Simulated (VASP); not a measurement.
# MoS2 (R3m) in VASP: notebook

MoS2 is run at these levels: PBE; tasks: single point.

Everything below comes from runs of VASP 6.6.1. Logs are shortened: lines on timing, memory, paths and dates and some standing lists are left out, and cuts for length are marked.

## Step 1: The cell of the first run

The structure is trigonal, space group R3m (No. 160). The conventional cell has a = 3.175 Å, b = 3.175 Å, c = 18.582 Å, α = 90.00°, β = 90.00°, γ = 120.00°. Within 3.2 Å of Mo (site symmetry 3m) lie 6 S at 2.40 Å and 6 Mo at 3.18 Å. S (site symmetry 3m) has 3 Mo at 2.40 Å and 7 S at 3.11 to 3.18 Å within 3.2 Å. Within 3.2 Å of S (site symmetry 3m) lie 3 Mo at 2.40 Å and 7 S at 3.11 to 3.18 Å.

## Step 2: Single point, PBE

Contents of INCAR:

```
SYSTEM = MoS2
PREC = Accurate
ENCUT = 500
EDIFF = 1E-6
ISMEAR = 0
SIGMA = 0.01
LREAL = .FALSE.
LASPH = .TRUE.
NELM = 120
ALGO = Normal
ISIF = 2
LWAVE = .FALSE.
LCHARG = .TRUE.
GGA = PE
LELF = .TRUE.
LVHAR = .TRUE.
NBANDS = 20
GGA_COMPAT = .FALSE.
```

Contents of KPOINTS:

```
regular mesh
0
G
  6 6 6
  0 0 0
```

Contents of POSCAR:

```
MoS2
1.0
    1.5875907325      0.9165959368      6.1939396414
   -1.5875907325      0.9165959368      6.1939396414
    0.0000000000     -1.8331918736      6.1939396414
Mo S
1 2
Direct
   -0.0000146007     -0.0000146007     -0.0000146007
    0.4170015116      0.4170015116      0.4170015116
    0.2496797557      0.2496797557      0.2496797557
```

Potentials or basis: VASP PAW PBE potentials, release 64 (Mo_sv, S).

Launch:

```sh
> cat potpaw_PBE.64/Mo_sv/POTCAR potpaw_PBE.64/S/POTCAR > POTCAR
> mpirun -np 1 vasp_std > vasp.out
```

OUTCAR:

```text
SYSTEM = MoS2
   PREC = Accurate
   ENCUT = 500
   EDIFF = 1E-6
   ISMEAR = 0
   LREAL = .FALSE.
   LASPH = .TRUE.
   NELM = 120
   ISIF = 2
   GGA = PE

 ion  position               nearest neighbor table
   1  1.000  1.000  1.000-   3 2.40   3 2.40   3 2.40   2 2.40   2 2.40   2 2.40
   2  0.417  0.417  0.417-   1 2.40   1 2.40   1 2.40
   3  0.250  0.250  0.250-   1 2.40   1 2.40   1 2.40

  LATTYP: Found a trigonal (rhomboedric) cell.
 ALAT       =     6.4595263547
 COS(alpha) =     0.8791892009

  Lattice vectors:

 A1 = (   1.5875907325,   0.9165959368,   6.1939396414)
 A2 = (  -1.5875907325,   0.9165959368,   6.1939396414)
 A3 = (   0.0000000000,  -1.8331918736,   6.1939396414)

Analysis of symmetry for initial positions (statically):
=====================================================================
 Subroutine PRICEL returns:
 Original cell was already a primitive cell.

 Routine SETGRP: Setting up the symmetry group for a
 trigonal (rhombohedral) supercell.

 Subroutine GETGRP returns: Found  6 space group operations
 (whereof  6 operations were pure point group operations)
 out of a pool of 12 trial point group operations.

The static configuration has the point symmetry C_3v.

Analysis of symmetry for dynamics (positions and initial velocities):
=====================================================================
 Subroutine PRICEL returns:
 Original cell was already a primitive cell.

 Routine SETGRP: Setting up the symmetry group for a
 trigonal (rhombohedral) supercell.

 Subroutine GETGRP returns: Found  6 space group operations
 (whereof  6 operations were pure point group operations)
 out of a pool of 12 trial point group operations.

The dynamic configuration has the point symmetry C_3v.

 Subroutine INISYM returns: Found  6 space group operations
 (whereof  6 operations are pure point group operations),
 and found     1 'primitive' translations

----------------------------------------------------------------------------------------

                                     Primitive cell

  volume of cell :      54.0798

  direct lattice vectors                    reciprocal lattice vectors
     1.587590733  0.916595937  6.193939641     0.314942630  0.181832212  0.053816045
    -1.587590733  0.916595937  6.193939641    -0.314942630  0.181832212  0.053816045
     0.000000000 -1.833191874  6.193939641     0.000000000 -0.363664424  0.053816045

  length of vectors
     6.459526355  6.459526355  6.459526355     0.367624781  0.367624781  0.367624781

  position of ions in fractional coordinates (direct lattice)
     0.999985399  0.999985399  0.999985399
     0.417001512  0.417001512  0.417001512
     0.249679756  0.249679756  0.249679756

  ion indices of the primitive-cell ions
   primitive index   ion index
                 1           1
                 2           2
                 3           3

----------------------------------------------------------------------------------------

 KPOINTS: regular mesh

Automatic generation of k-mesh.
 Grid dimensions read from file:
 generate k-points for:    6    6    6

 Generating k-lattice:

  Cartesian coordinates                     Fractional coordinates (reciprocal lattice)
     0.052490438  0.030305369  0.008969341     0.166666667  0.000000000  0.000000000
    -0.052490438  0.030305369  0.008969341     0.000000000  0.166666667  0.000000000
     0.000000000 -0.060610737  0.008969341     0.000000000  0.000000000  0.166666667

  Length of vectors
     0.061270797  0.061270797  0.061270797

  Shift w.r.t. Gamma in fractional coordinates (k-lattice)
     0.000000000  0.000000000  0.000000000

 Subroutine IBZKPT returns following result:
 ===========================================

 Found     32 irreducible k-points:

 Following reciprocal coordinates:
            Coordinates               Weight
  0.000000  0.000000  0.000000      1.000000
  0.166667  0.000000  0.000000      6.000000
  0.333333  0.000000  0.000000      6.000000
  0.500000  0.000000 -0.000000      3.000000
  0.166667  0.166667  0.000000      6.000000
  0.333333  0.166667  0.000000     12.000000
[... 16 lines left out ...]
  0.500000  0.500000  0.166667      6.000000
 -0.333333  0.500000  0.166667     12.000000
 [... further k-points ...]
   k-points           NKPTS =     32   k-points in BZ     NKDIM =     32   number of bands    NBANDS=     20
   number of dos      NEDOS =    301   number of ions     NIONS =      3
   total plane-waves  NPLWV = 110592
   dimension x,y,z NGX =    48 NGY =   48 NGZ =   48
   dimension x,y,z NGXF=    96 NGYF=   96 NGZF=   96
   ions per type =               1   2
   NGX,Y,Z   is equivalent  to a cutoff of  12.35, 12.35, 12.35 a.u.
   NGXF,Y,Z  is equivalent  to a cutoff of  24.71, 24.71, 24.71 a.u.
 SYSTEM =  MoS2
   PREC   = accura    normal or accurate (medium, high low for compatibility)
   ISTART =      0    job   : 0-new  1-cont  2-samecut
   ICHARG =      2    charge: 1-file 2-atom 10-const
   ISPIN  =      1    spin polarized calculation?
   LNONCOLLINEAR =      F non collinear calculations
   LSORBIT =      F    spin-orbit coupling
   LASPH  =      T    aspherical Exc in radial PAW
   ENCUT  =  500.0 eV  36.75 Ry    6.06 a.u.  11.78 11.78 11.78*2*pi/ulx,y,z
   NELM   =    120;   NELMIN=  2; NELMDL= -5     # of ELM steps
   EDIFF  = 0.1E-05   stopping-criterion for ELM
   LREAL  =      F    real-space projection
   EDIFFG = 0.1E-04   stopping-criterion for IOM
   NSW    =      0    number of steps for IOM
   IBRION =     -1    ionic relax: 0-MD 1-quasi-New 2-CG
   NFREE  =      0    steps in history (QN), initial steepest desc. (CG)
   ISIF   =      2    stress and relaxation
   ISYM   =      2    0-nonsym 1-usesym 2-fastsym
   POTIM  = 0.5000    time-step for ionic-motion
   TEBEG  =    0.0;   TEEND  =   0.0 temperature during run
   PSTRESS=    0.0 pullay stress
   NELECT =      26.0000    total number of electrons
   NUPDOWN=      -1.0000    fix difference up-down
   EMIN   =  10.00;   EMAX   =-10.00  energy-range for DOS
   EFERMI =   0.00;   METHOD = LEGACY
   ISMEAR =     0;   SIGMA  =   0.01  broadening in eV -4-tet -1-fermi 0-gaus
   EFERMI_NEDOS =   21; number of points for ismear=-14 and -15
   IALGO  =     38    algorithm
   IMIX   =      4    mixing-type and parameters
     AMIX     =   0.40;   BMIX     =  1.00
     AMIX_MAG =   1.60;   BMIX_MAG =  1.00
  volume/ion in A,a.u.               =      18.03       121.65
  Fermi-wavevector in a.u.,A,eV,Ry     =   1.282491  2.423557 22.378639  1.644784
  Thomas-Fermi vector in A             =   2.414800
   LORBIT       =      0    0 simple, 1 ext, 2 COOP (PROOUT), +10 PAW based schemes
   GGA     = PE    functional components
   LHFCALC =     F    Hartree Fock is set to
   AEXX    =    0.0000 exact exchange contribution
   IVDW    =     0    specifies the selected vdW correction
   LEPSILON=     F    determine dielectric tensor
   LRPA    =     F    only Hartree local field effects (RPA)
 non-spin polarized calculation
 Gauss-broadening in eV      SIGMA  =   0.01
  energy-cutoff  :      500.00
  volume of cell :       54.08
 maximum number of plane-waves:      1384
   NGX = 23   NGY = 23   NGZ = 23

 number of electron      25.9999998 magnetization

 Free energy of the ion-electron system (eV)
  ---------------------------------------------------
  ext. energy  EPLUGINS =         0.00000000
  ---------------------------------------------------
  free energy    TOTEN  =       -21.81286248 eV

  energy without entropy =      -21.81286248  energy(sigma->0) =      -21.81286248

 E-fermi :   7.6314     XC(G=0): -10.7471

 val. band max:        7.3988283186   @ k =   0.5000   0.5000   0.5000
 cond. band min:       8.3675832793   @ k =  -0.1667   0.1667   0.0000
 fundamental gap:      0.9687549607
 Fermi energy:         7.6313608267

 k-point     1 :       0.0000    0.0000    0.0000
  band No.  band energies     occupation
      1     -54.1368      2.00000
      2     -28.2885      2.00000
      3     -28.0723      2.00000
      4     -28.0723      2.00000
      5      -7.5591      2.00000
      6      -5.9112      2.00000
[... 12 lines left out ...]
     19      15.5266      0.00000
     20      15.8816      0.00000

 k-point     2 :       0.1667    0.0000    0.0000
  band No.  band energies     occupation
      1     -54.1271      2.00000
      2     -28.2693      2.00000
      3     -28.1699      2.00000
      4     -28.0946      2.00000
      5      -7.1514      2.00000
      6      -5.7816      2.00000
[... 12 lines left out ...]
     19      16.0246      0.00000
     20      16.5693      0.00000

 k-point     3 :       0.3333    0.0000    0.0000
  band No.  band energies     occupation
      1     -54.1077      2.00000
      2     -28.3608      2.00000
      3     -28.2307      2.00000
      4     -28.1388      2.00000
      5      -6.1937      2.00000
      6      -5.4835      2.00000
[... 12 lines left out ...]
     19      14.8218      0.00000
     20      15.2216      0.00000

 k-point     4 :       0.5000    0.0000   -0.0000
  band No.  band energies     occupation
      1     -54.0980      2.00000
      2     -28.4541      2.00000
      3     -28.2112      2.00000
      4     -28.1607      2.00000
      5      -5.5882      2.00000
      6      -5.3149      2.00000
[... 12 lines left out ...]
     19      14.2553      0.00000
     20      14.8014      0.00000

 k-point     5 :       0.1667    0.1667    0.0000
  band No.  band energies     occupation
      1     -54.1271      2.00000
      2     -28.2693      2.00000
      3     -28.1699      2.00000
      4     -28.0946      2.00000
      5      -7.1349      2.00000
      6      -5.8095      2.00000
[... 12 lines left out ...]
     19      16.0888      0.00000
     20      16.4726      0.00000

 k-point     6 :       0.3333    0.1667    0.0000
  band No.  band energies     occupation
      1     -54.1126      2.00000
      2     -28.2956      2.00000
      3     -28.2404      2.00000
      4     -28.1462      2.00000
      5      -6.4326      2.00000
      6      -5.5982      2.00000
[... 12 lines left out ...]
     19      15.8420      0.00000
     20      16.4501      0.00000

 k-point     7 :       0.5000    0.1667    0.0000
  band No.  band energies     occupation
      1     -54.0980      2.00000
      2     -28.4065      2.00000
      3     -28.2113      2.00000
      4     -28.2102      2.00000
      5      -5.5972      2.00000
      6      -5.3123      2.00000
[... 12 lines left out ...]
     19      15.5879      0.00000
     20      15.9982      0.00000
[... 277 lines left out ...]
 k-point    20 :       0.5000    0.3333    0.1667
  band No.  band energies     occupation
      1     -54.1126      2.00000
      2     -28.2956      2.00000
      3     -28.2404      2.00000
      4     -28.1462      2.00000
      5      -6.3343      2.00000
      6      -5.7279      2.00000
[... 12 lines left out ...]
     19      16.0373      0.00000
     20      16.6237      0.00000

 k-point    21 :      -0.3333    0.3333    0.1667
  band No.  band energies     occupation
      1     -54.0980      2.00000
      2     -28.4065      2.00000
      3     -28.2113      2.00000
      4     -28.2102      2.00000
      5      -5.5450      2.00000
      6      -5.3706      2.00000
[... 12 lines left out ...]
     19      15.8396      0.00000
     20      16.0703      0.00000

 k-point    22 :      -0.1667    0.3333    0.1667
  band No.  band energies     occupation
      1     -54.0980      2.00000
      2     -28.4065      2.00000
      3     -28.2113      2.00000
      4     -28.2102      2.00000
      5      -5.6061      2.00000
      6      -5.3048      2.00000
[... 12 lines left out ...]
     19      15.5043      0.00000
     20      16.0778      0.00000

 k-point    23 :       0.5000    0.5000    0.1667
  band No.  band energies     occupation
      1     -54.1077      2.00000
      2     -28.3607      2.00000
      3     -28.2307      2.00000
      4     -28.1388      2.00000
      5      -6.0478      2.00000
      6      -5.6655      2.00000
[... 12 lines left out ...]
     19      15.0657      0.00000
     20      15.9989      0.00000

 k-point    24 :      -0.3333    0.5000    0.1667
  band No.  band energies     occupation
      1     -54.0980      2.00000
      2     -28.4065      2.00000
      3     -28.2113      2.00000
      4     -28.2102      2.00000
      5      -5.5097      2.00000
      6      -5.4096      2.00000
[... 12 lines left out ...]
     19      15.5691      0.00000
     20      15.9409      0.00000

 [... further k-points ...]
[... 5 lines left out ...]
  --------------------------------------------------------------------------------------
  -------------------------------------------------------------------------------------
  Total        0.6112207      0.6112207      1.0692273      0.0000000      0.0000000      0.0000000
  in kB       18.1081432     18.1081432     31.6771376      0.0000000      0.0000000      0.0000000
  external PRESSURE =      22.6311413 kB  Pullay stress =       0.0000000 kB

 VOLUME and BASIS-vectors are now :
 -----------------------------------------------------------------------------
  energy-cutoff  :      500.00
  volume of cell :       54.08
      direct lattice vectors                 reciprocal lattice vectors
     1.587590733  0.916595937  6.193939641     0.314942630  0.181832212  0.053816045
    -1.587590733  0.916595937  6.193939641    -0.314942630  0.181832212  0.053816045
     0.000000000 -1.833191874  6.193939641     0.000000000 -0.363664424  0.053816045

 POSITION                                       TOTAL-FORCE (eV/Angst)
 -----------------------------------------------------------------------------------
      0.00000      0.00000     18.58155         0.000000      0.000000      0.001360
      0.00000      0.00000      7.74865         0.000000      0.000000      0.101460
      0.00000      0.00000      4.63950         0.000000     -0.000000     -0.102820
 -----------------------------------------------------------------------------------
    total drift:                               -0.000000      0.000000     -0.000048

  FREE ENERGIE OF THE ION-ELECTRON SYSTEM (eV)
  ---------------------------------------------------
  free  energy   TOTEN  =       -21.8128624846 eV

  energy  without entropy=      -21.8128624846  energy(sigma->0) =      -21.81286248
```

Run time: 50 s. Hardware: 1 thread of Intel Xeon 6975P-C (Granite Rapids), shared host; peak memory 0.31 GiB.

Results:

```
Free energy            : -21.8129 eV
Pressure               : 2.3 GPa
Largest force          : 0.103 eV/Å
Band gap on the k mesh : 0.97 eV, indirect (least direct gap 1.69 eV)
```

Forces in eV/Å, atoms in the order of the input:
```
Mo   0.000  0.000  0.001
S    0.000  0.000  0.101
S    0.000  0.000 -0.103
```

Stress tensor (GPa, compression positive):
```
1.81 0.00 0.00
0.00 1.81 0.00
0.00 0.00 3.17
```

A k mesh can miss the band edges.

## Step 3: Single point, PBE

Contents of INCAR:

```
PREC = Accurate ; ENCUT = 500
EDIFF = 1E-6 ; ISMEAR = 0
SIGMA = 0.01 ; LREAL = False
LASPH = True ; NELM = 120
ALGO = Normal ; ISIF = 2
LWAVE = False ; LCHARG = False
GGA = PE ; NBANDS = 20
GGA_COMPAT = False
```

Contents of KPOINTS:

```
regular mesh
0
Gamma
  8 8 8
```

POSCAR is that of step 2.

Potentials or basis: VASP PAW PBE potentials, release 64 (Mo_sv, S).

Launch:

```sh
> cat potpaw_PBE.64/Mo_sv/POTCAR potpaw_PBE.64/S/POTCAR > POTCAR
> mpirun -np 1 vasp_std > vasp.out
```

It took 95 s on 1 thread of Intel Xeon 6975P-C (Granite Rapids), shared host; peak memory 0.33 GiB.

Results (log left out):

```
Free energy            : -21.8131 eV
Pressure               : 2.3 GPa
Largest force          : 0.098 eV/Å
Band gap on the k mesh : 1.06 eV, indirect (least direct gap 1.99 eV)
```

Forces in eV/Å, atoms in the order of the input:
```
Mo   0.000  0.000  0.002
S    0.000  0.000  0.097
S    0.000  0.000 -0.098
```

Stress tensor (GPa, compression positive):
```
1.83 0.00 0.00
0.00 1.83 0.00
0.00 0.00 3.15
```

Levels at points of the mesh, in eV from the valence-band top:
| k point | band 10 | band 11 | band 12 | band 13 | band 14 | band 15 | band 16 | band 17 |
| --- | --- | --- | --- | --- | --- | --- | --- | --- |
| (0.00, 0.00, 0.00) | -2.24 | -2.24 | -1.25 | -1.12 | 2.04 | 2.04 | 2.41 | 2.41 |
| (0.50, 0.00, 0.00) | -3.93 | -2.33 | -1.60 | -1.42 | 1.60 | 2.02 | 3.46 | 3.47 |
| (0.50, 0.50, 0.00) | -3.86 | -2.87 | -1.78 | -1.26 | 1.56 | 2.14 | 3.02 | 3.86 |
| (0.50, 0.50, 0.50) | -3.35 | -2.21 | -2.21 | 0.00 | 2.13 | 2.13 | 2.29 | 2.29 |
